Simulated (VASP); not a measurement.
# AlBP2 (P-4m2) in VASP: notebook

The runs below take AlBP2 through single point, with PBE.

All numbers are computed with VASP 6.6.1; they aren't measurements. Logs are shortened: lines on timing, memory, paths and dates and some standing lists are left out, and cuts for length are marked.

**1. The cell of the first run**

It takes space group P-4m2 (No. 115, tetragonal). The conventional cell has a = 3.502 Å, b = 3.502 Å, c = 5.234 Å, α = 90.00°, β = 90.00°, γ = 90.00°. Within 3.1 Å of Al (site symmetry -4m2) lie 4 P at 2.32 Å. B (site symmetry -4m2) has 4 P at 2.06 Å within 2.7 Å. Within 2.7 Å of P (site symmetry 2mm) lie 2 B at 2.06 Å and 2 Al at 2.32 Å.

**2. Single point, PBE**

Contents of INCAR:

```
PREC = Accurate
ENCUT = 500
EDIFF = 1E-6
ISMEAR = 0
SIGMA = 0.1
LREAL = F
LASPH = T
NELM = 120
ALGO = Normal
ISIF = 2
LWAVE = F
LCHARG = T
GGA = PE
LELF = T
LVHAR = T
NBANDS = 16
GGA_COMPAT = F
```

Contents of KPOINTS:

```
Automatic mesh
0
Gamma
  6 6 4
```

Contents of POSCAR:

```
AlBP2
1.0
    3.5018370861      0.0000000000      0.0000000000
    0.0000000000      3.5018370861      0.0000000000
    0.0000000000      0.0000000000      5.2338067504
Al B P
1 1 2
Direct
    0.0000000000      0.0000000000      0.0000000000
    0.5000000000      0.5000000000      0.5000000000
    0.0000000000      0.5000000000      0.7077672686
    0.5000000000      0.0000000000      0.2922327314
```

Potentials or basis: VASP PAW PBE potentials, release 64 (Al, B, P).

Started as:

```sh
cat potpaw_PBE.64/Al/POTCAR potpaw_PBE.64/B/POTCAR potpaw_PBE.64/P/POTCAR > POTCAR
mpirun -np 1 vasp_std > vasp.out
```

OUTCAR:

```text
PREC = Accurate
   ENCUT = 500
   EDIFF = 1E-6
   ISMEAR = 0
   LREAL = F
   LASPH = T
   NELM = 120
   ISIF = 2
   GGA = PE

 ion  position               nearest neighbor table
   1  0.000  0.000  0.000-   3 2.32   4 2.32   3 2.32   4 2.32
   2  0.500  0.500  0.500-   3 2.06   4 2.06   4 2.06   3 2.06
   3  0.000  0.500  0.708-   2 2.06   2 2.06   1 2.32   1 2.32
   4  0.500  0.000  0.292-   2 2.06   2 2.06   1 2.32   1 2.32

  LATTYP: Found a simple tetragonal cell.
 ALAT       =     3.5018370861
 C/A-ratio  =     1.4945888748

  Lattice vectors:

 A1 = (   3.5018370861,   0.0000000000,   0.0000000000)
 A2 = (   0.0000000000,   3.5018370861,   0.0000000000)
 A3 = (   0.0000000000,   0.0000000000,   5.2338067504)

Analysis of symmetry for initial positions (statically):
=====================================================================
 Subroutine PRICEL returns:
 Original cell was already a primitive cell.

 Routine SETGRP: Setting up the symmetry group for a
 simple tetragonal supercell.

 Subroutine GETGRP returns: Found  8 space group operations
 (whereof  8 operations were pure point group operations)
 out of a pool of 16 trial point group operations.

The static configuration has the point symmetry D_2d.

Analysis of symmetry for dynamics (positions and initial velocities):
=====================================================================
 Subroutine PRICEL returns:
 Original cell was already a primitive cell.

 Routine SETGRP: Setting up the symmetry group for a
 simple tetragonal supercell.

 Subroutine GETGRP returns: Found  8 space group operations
 (whereof  8 operations were pure point group operations)
 out of a pool of 16 trial point group operations.

The dynamic configuration has the point symmetry D_2d.

 Subroutine INISYM returns: Found  8 space group operations
 (whereof  8 operations are pure point group operations),
 and found     1 'primitive' translations

----------------------------------------------------------------------------------------

                                     Primitive cell

  volume of cell :      64.1815

  direct lattice vectors                    reciprocal lattice vectors
     3.501837086  0.000000000  0.000000000     0.285564398  0.000000000  0.000000000
     0.000000000  3.501837086  0.000000000     0.000000000  0.285564398  0.000000000
     0.000000000  0.000000000  5.233806750     0.000000000  0.000000000  0.191065518

  length of vectors
     3.501837086  3.501837086  5.233806750     0.285564398  0.285564398  0.191065518

  position of ions in fractional coordinates (direct lattice)
     0.000000000  0.000000000  0.000000000
     0.500000000  0.500000000  0.500000000
     0.000000000  0.500000000  0.707767269
     0.500000000  0.000000000  0.292232731

  ion indices of the primitive-cell ions
   primitive index   ion index
                 1           1
                 2           2
                 3           3
                 4           4

----------------------------------------------------------------------------------------

 KPOINTS: Automatic mesh

Automatic generation of k-mesh.
 Grid dimensions read from file:
 generate k-points for:    6    6    4

 Generating k-lattice:

  Cartesian coordinates                     Fractional coordinates (reciprocal lattice)
     0.047594066  0.000000000  0.000000000     0.166666667  0.000000000  0.000000000
     0.000000000  0.047594066  0.000000000     0.000000000  0.166666667  0.000000000
     0.000000000  0.000000000  0.047766380     0.000000000  0.000000000  0.250000000

  Length of vectors
     0.047594066  0.047594066  0.047766380

  Shift w.r.t. Gamma in fractional coordinates (k-lattice)
     0.000000000  0.000000000  0.000000000

 Subroutine IBZKPT returns following result:
 ===========================================

 Found     30 irreducible k-points:

 Following reciprocal coordinates:
            Coordinates               Weight
  0.000000  0.000000  0.000000      1.000000
  0.166667  0.000000  0.000000      4.000000
  0.333333  0.000000  0.000000      4.000000
  0.500000  0.000000  0.000000      2.000000
  0.166667  0.166667  0.000000      4.000000
  0.333333  0.166667  0.000000      8.000000
[... 16 lines left out ...]
  0.333333  0.000000  0.500000      4.000000
  0.500000  0.000000  0.500000      2.000000
 [... further k-points ...]
   k-points           NKPTS =     30   k-points in BZ     NKDIM =     30   number of bands    NBANDS=     16
   number of dos      NEDOS =    301   number of ions     NIONS =      4
   total plane-waves  NPLWV =  31360
   dimension x,y,z NGX =    28 NGY =   28 NGZ =   40
   dimension x,y,z NGXF=    56 NGYF=   56 NGZF=   80
   ions per type =               1   1   2
   NGX,Y,Z   is equivalent  to a cutoff of  13.29, 13.29, 12.71 a.u.
   NGXF,Y,Z  is equivalent  to a cutoff of  26.59, 26.59, 25.41 a.u.
 SYSTEM =  unknown system
   PREC   = accura    normal or accurate (medium, high low for compatibility)
   ISTART =      0    job   : 0-new  1-cont  2-samecut
   ICHARG =      2    charge: 1-file 2-atom 10-const
   ISPIN  =      1    spin polarized calculation?
   LNONCOLLINEAR =      F non collinear calculations
   LSORBIT =      F    spin-orbit coupling
   LASPH  =      T    aspherical Exc in radial PAW
   ENCUT  =  500.0 eV  36.75 Ry    6.06 a.u.   6.38  6.38  9.54*2*pi/ulx,y,z
   NELM   =    120;   NELMIN=  2; NELMDL= -5     # of ELM steps
   EDIFF  = 0.1E-05   stopping-criterion for ELM
   LREAL  =      F    real-space projection
   EDIFFG = 0.1E-04   stopping-criterion for IOM
   NSW    =      0    number of steps for IOM
   IBRION =     -1    ionic relax: 0-MD 1-quasi-New 2-CG
   NFREE  =      0    steps in history (QN), initial steepest desc. (CG)
   ISIF   =      2    stress and relaxation
   ISYM   =      2    0-nonsym 1-usesym 2-fastsym
   POTIM  = 0.5000    time-step for ionic-motion
   TEBEG  =    0.0;   TEEND  =   0.0 temperature during run
   PSTRESS=    0.0 pullay stress
   NELECT =      16.0000    total number of electrons
   NUPDOWN=      -1.0000    fix difference up-down
   EMIN   =  10.00;   EMAX   =-10.00  energy-range for DOS
   EFERMI =   0.00;   METHOD = LEGACY
   ISMEAR =     0;   SIGMA  =   0.10  broadening in eV -4-tet -1-fermi 0-gaus
   EFERMI_NEDOS =   21; number of points for ismear=-14 and -15
   IALGO  =     38    algorithm
   IMIX   =      4    mixing-type and parameters
     AMIX     =   0.40;   BMIX     =  1.00
     AMIX_MAG =   1.60;   BMIX_MAG =  1.00
  volume/ion in A,a.u.               =      16.05       108.28
  Fermi-wavevector in a.u.,A,eV,Ry     =   1.030335  1.947050 14.443802  1.061589
  Thomas-Fermi vector in A             =   2.164428
   LORBIT       =      0    0 simple, 1 ext, 2 COOP (PROOUT), +10 PAW based schemes
   GGA     = PE    functional components
   LHFCALC =     F    Hartree Fock is set to
   AEXX    =    0.0000 exact exchange contribution
   IVDW    =     0    specifies the selected vdW correction
   LEPSILON=     F    determine dielectric tensor
   LRPA    =     F    only Hartree local field effects (RPA)
 non-spin polarized calculation
 Gauss-broadening in eV      SIGMA  =   0.10
  energy-cutoff  :      500.00
  volume of cell :       64.18
 maximum number of plane-waves:      1655
 NGX is ok and might be reduce to    28

 number of electron      15.9999999 magnetization

 Free energy of the ion-electron system (eV)
  ---------------------------------------------------
  ext. energy  EPLUGINS =         0.00000000
  ---------------------------------------------------
  free energy    TOTEN  =       -22.24590847 eV

  energy without entropy =      -22.24590847  energy(sigma->0) =      -22.24590847

 E-fermi :   6.6359     XC(G=0):  -9.8946

 val. band max:        6.2495166361   @ k =   0.0000   0.0000   0.0000
 cond. band min:       7.0142490055   @ k =   0.0000   0.0000   0.0000
 fundamental gap:      0.7647323695
 Fermi energy:         6.6359281712

 k-point     1 :       0.0000    0.0000    0.0000
  band No.  band energies     occupation
      1      -7.5490      2.00000
      2      -4.0993      2.00000
      3      -1.1655      2.00000
      4       2.5382      2.00000
      5       2.5382      2.00000
      6       5.6782      2.00000
[... 8 lines left out ...]
     15      14.7118      0.00000
     16      16.1120      0.00000

 k-point     2 :       0.1667    0.0000    0.0000
  band No.  band energies     occupation
      1      -7.2829      2.00000
      2      -4.0508      2.00000
      3      -0.9959      2.00000
      4       1.3952      2.00000
      5       2.7283      2.00000
      6       4.5553      2.00000
[... 8 lines left out ...]
     15      14.8291      0.00000
     16      14.9850      0.00000

 k-point     3 :       0.3333    0.0000    0.0000
  band No.  band energies     occupation
      1      -6.5194      2.00000
      2      -4.3020      2.00000
      3      -0.7419      2.00000
      4       0.7423      2.00000
      5       2.3703      2.00000
      6       3.2060      2.00000
[... 8 lines left out ...]
     15      13.8942      0.00000
     16      14.1845      0.00000

 k-point     4 :       0.5000    0.0000    0.0000
  band No.  band energies     occupation
      1      -5.5962      2.00000
      2      -5.1141      2.00000
      3      -0.4268      2.00000
      4       1.1470      2.00000
      5       1.3850      2.00000
      6       2.2147      2.00000
[... 8 lines left out ...]
     15      13.7567      0.00000
     16      13.9692      0.00000
[... 324 lines left out ...]
 k-point    22 :       0.1667    0.0000    0.5000
  band No.  band energies     occupation
      1      -6.7744      2.00000
      2      -5.3823      2.00000
      3       0.7413      2.00000
      4       1.6593      2.00000
      5       2.9571      2.00000
      6       3.3938      2.00000
[... 8 lines left out ...]
     15      12.3447      0.00000
     16      13.4495      0.00000

 k-point    23 :       0.3333    0.0000    0.5000
  band No.  band energies     occupation
      1      -6.0926      2.00000
      2      -4.9481      2.00000
      3      -0.9806      2.00000
      4       0.1700      2.00000
      5       3.3535      2.00000
      6       3.8906      2.00000
[... 8 lines left out ...]
     15      13.4126      0.00000
     16      15.0104      0.00000

 k-point    24 :       0.5000    0.0000    0.5000
  band No.  band energies     occupation
      1      -5.4437      2.00000
      2      -4.9136      2.00000
      3      -1.4750      2.00000
      4      -0.9165      2.00000
      5       3.6001      2.00000
      6       4.3805      2.00000
[... 8 lines left out ...]
     15      14.4617      0.00000
     16      15.5762      0.00000

 [... further k-points ...]
[... 5 lines left out ...]
  --------------------------------------------------------------------------------------
  -------------------------------------------------------------------------------------
  Total       -0.0652194     -0.0652194     -0.0390341      0.0000000      0.0000000      0.0000000
  in kB       -1.6280886     -1.6280886     -0.9744168      0.0000000      0.0000000      0.0000000
  external PRESSURE =      -1.4101980 kB  Pullay stress =       0.0000000 kB

 VOLUME and BASIS-vectors are now :
 -----------------------------------------------------------------------------
  energy-cutoff  :      500.00
  volume of cell :       64.18
      direct lattice vectors                 reciprocal lattice vectors
     3.501837086  0.000000000  0.000000000     0.285564398  0.000000000  0.000000000
     0.000000000  3.501837086  0.000000000     0.000000000  0.285564398  0.000000000
     0.000000000  0.000000000  5.233806750     0.000000000  0.000000000  0.191065518

 POSITION                                       TOTAL-FORCE (eV/Angst)
 -----------------------------------------------------------------------------------
      0.00000      0.00000      0.00000        -0.000000      0.000000      0.000000
      1.75092      1.75092      2.61690         0.000000     -0.000000      0.000000
      0.00000      1.75092      3.70432         0.000000      0.000000      0.008889
      1.75092      0.00000      1.52949         0.000000      0.000000     -0.008889
 -----------------------------------------------------------------------------------
    total drift:                               -0.000000      0.000000     -0.000000

  FREE ENERGIE OF THE ION-ELECTRON SYSTEM (eV)
  ---------------------------------------------------
  free  energy   TOTEN  =       -22.2459084729 eV

  energy  without entropy=      -22.2459084724  energy(sigma->0) =      -22.24590847
```

Run time: 28 s. Hardware: 1 thread of Intel Xeon 8481C, shared host; peak memory 0.18 GiB.

Results:

| Property | Result |
| --- | --- |
| Free energy | -22.2459 eV |
| Pressure | -0.1 GPa |
| Largest force | 0.009 eV/Å |
| Band gap on the k mesh | 0.76 eV |

Forces in eV/Å, atoms in the order of the input:
```
Al   0.000  0.000  0.000
B    0.000  0.000  0.000
P    0.000  0.000  0.009
P    0.000  0.000 -0.009
```

Caveat: semilocal functionals underestimate gaps, and a narrow one can read as zero.

**3. Single point, PBE**

Contents of INCAR:

```
ALGO     = Normal         # electronic algorithm
EDIFF    = 1E-6           # SCF threshold, eV
ENCUT    = 500            # plane-wave cutoff, eV
GGA      = PE             # functional
GGA_COMPAT= F            
ISIF     = 2              # what is computed and relaxed
ISMEAR   = 0              # smearing method
LASPH    = T              # aspherical terms in the spheres
LCHARG   = F              # write CHGCAR
LREAL    = F              # projectors in reciprocal space
LWAVE    = F              # write WAVECAR
NBANDS   = 16             # bands
NELM     = 120            # most SCF steps
PREC     = Accurate       # precision mode
SIGMA    = 0.02           # smearing width, eV
```

Contents of KPOINTS:

```
k-points
0
Gamma
  8 8 6
```

Contents of POSCAR:

```
AlBP2
1.0
    3.4992018475      0.0000000000      0.0000000000
    0.0000000000      3.4992018475      0.0000000000
    0.0000000000      0.0000000000      5.2391643409
Al B P
1 1 2
Direct
    0.0000000000      0.0000000000      0.0000000000
    0.5000000000      0.5000000000      0.5000000000
    0.0000000000      0.5000000000      0.7078244995
    0.5000000000      0.0000000000      0.2921755005
```

Potentials or basis: VASP PAW PBE potentials, release 64 (Al, B, P).

Started as:

```sh
cat potpaw_PBE.64/Al/POTCAR potpaw_PBE.64/B/POTCAR potpaw_PBE.64/P/POTCAR > POTCAR
mpirun -np 1 vasp_std > vasp.out
```

Run time: 59 s. Hardware: 1 thread of Intel Xeon 8481C, shared host; peak memory 0.21 GiB.

It converged, with:

```
Free energy            : -22.2567 eV
Pressure               : -0.2 GPa
Band gap on the k mesh : 0.77 eV
```

Levels at points of the mesh, in eV from the valence-band top:
```tsv
k point	band 6	band 7	band 8	band 9	band 10	band 11
(0.00, 0.00, 0.00)	-0.58	0.00	0.00	0.77	1.07	3.40
(0.50, 0.00, 0.00)	-4.05	-2.71	-0.63	2.41	3.70	4.24
(0.50, 0.50, 0.00)	-3.68	-3.68	-2.91	0.94	0.94	1.18
(0.00, 0.00, 0.50)	-3.46	-0.95	-0.95	1.20	1.64	3.78
(0.50, 0.00, 0.50)	-1.89	-1.81	-0.53	1.26	2.83	3.25
(0.50, 0.50, 0.50)	-4.68	-4.40	-4.40	3.99	3.99	4.13
```

Caveat: semilocal functionals underestimate gaps, and a narrow one can read as zero.
